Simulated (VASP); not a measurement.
Input of a VASP 6.6.1 run:

File INCAR:

```
SYSTEM = MgO
PREC = Accurate
ENCUT = 840
EDIFF = 1E-6
ISMEAR = 0
SIGMA = 0.02
LREAL = .FALSE.
LASPH = .TRUE.
NELM = 120
ALGO = Normal
ISIF = 2
LWAVE = .FALSE.
LCHARG = .TRUE.
GGA = PE
LELF = .TRUE.
LVHAR = .TRUE.
NBANDS = 15
GGA_COMPAT = .FALSE.
```

File KPOINTS:

```
regular mesh
0
G
  16 16 16
  0 0 0
```

POSCAR

```
MgO
1.0
    0.0000000000      2.1050000000      2.1050000000
    2.1050000000      0.0000000000      2.1050000000
    2.1050000000      2.1050000000      0.0000000000
Mg O
1 1
Direct
    0.0000000000      0.0000000000      0.0000000000
    0.5000000000      0.5000000000      0.5000000000
```

Potentials or basis: VASP PAW PBE potentials, release 64 (Mg_sv, O).

Command:

```console
$ cat potpaw_PBE.64/Mg_sv/POTCAR potpaw_PBE.64/O/POTCAR > POTCAR
$ mpirun -np 1 vasp_std > vasp.out
```

Task: Predict the pressure.

Result: 5.0 GPa.

Task: What does it give for the band gap on the k mesh?

Result: 4.75 eV.

Caveat: the cell stands under pressure. Expect the measured gap to be larger: semilocal functionals such as PBE lack the derivative discontinuity.

Time and hardware: the PBE single point behind this (2 atoms in its input) took 35 s (wall time) on one MPI rank of Intel Xeon Platinum 8488C (Sapphire Rapids). The host was shared with other jobs.
